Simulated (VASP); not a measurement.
# As3Se: single point with PBE

As3Se:

```
As Se
1.0
     4.81018    0.00000    0.00000
     0.00000    4.81018    0.00000
     0.00000    0.00000    3.36685
As Se
3 1
Direct
  0.00000 0.50000 0.50000
  0.50000 0.00000 0.50000
  0.50000 0.50000 0.00000
  0.00000 0.00000 0.00000
```

- Program: VASP 6.6.1
- Task: single point
- Functional: PBE
- Potentials or basis: VASP PAW PBE potentials, release 64 (As, Se)
- Cutoff: 500 eV
- k mesh: 4 × 4 × 5
- Occupations: gaussian, width 0.2 eV
- Spin: no spin polarisation
- Dipole correction: no
- Further INCAR settings: ALGO = Normal; EDIFF = 1e-06; NBANDS = 18

```json
{
 "Pressure": "0.2 GPa"
}
```

Stress tensor (GPa, compression positive):
```
-0.10  0.00  0.00
 0.00 -0.10  0.00
 0.00  0.00  0.77
```

Levels at points of the mesh, in eV from the Fermi level:
```csv
k point,band 6,band 7,band 8,band 9,band 10,band 11,band 12,band 13,band 14,band 15
"(0.00, 0.00, 0.00)",-6.71,-2.72,-2.72,-2.64,0.85,1.83,3.49,3.49,3.58,3.68
"(0.50, 0.00, 0.00)",-4.96,-1.68,-1.63,-1.00,-0.66,0.20,0.43,2.38,3.29,3.69
"(0.50, 0.50, 0.00)",-1.37,-1.37,-0.94,-0.35,0.26,0.26,0.51,0.56,0.74,0.74
```

Run time: 10 s on 1 thread of Intel(R) Xeon(R) 6975P-C (Granite Rapids), on a shared host, peak memory 0.18 GiB.

Caveat: the k points lie up to 0.37 Å⁻¹ apart.
